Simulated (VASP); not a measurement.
Rh, 2 atoms in the cell. Symmetry: Cmcm, No. 63, orthorhombic system. Conventional cell: a = 3.803 Å, b = 3.803 Å, c = 3.803 Å, α = 90.00°, β = 90.00°, γ = 90.00°. Within 3.5 Å of Rh (site symmetry m2m) lie 12 Rh at 2.65 to 2.73 Å.  This cell differs from its parent crystal: atoms displaced along a vibrational mode.

* Program: VASP 6.6.1
* Task: single point
* Functional: PBE
* Potentials or basis: VASP PAW PBE potentials, release 64 (Rh_pv)
* Cutoff: 520 eV
* k mesh: 18 × 18 × 12
* Occupations: gaussian, width 0.15 eV
* Spin: no spin polarisation
* Dipole correction: no
* Further INCAR settings: ALGO = Fast; EDIFF = 1e-07; NBANDS = 22

Potentials or basis: VASP PAW PBE potentials, release 64 (Rh_pv).

Launch:

```bash
$ cat potpaw_PBE.64/Rh_pv/POTCAR > POTCAR
$ mpirun -np 1 vasp_std > vasp.out
```

Hardware: 1 thread of Intel(R) Xeon(R) Platinum 8375C CPU @ 2.90GHz (Ice Lake) (shared host).

**Question.** Estimate the wall time of this run.

**Answer.** It took 3.4 min on 1 thread of Intel(R) Xeon(R) Platinum 8375C CPU @ 2.90GHz (Ice Lake) (shared host), peak memory 0.38 GiB. Counts: scf iterations 16, k points 637.
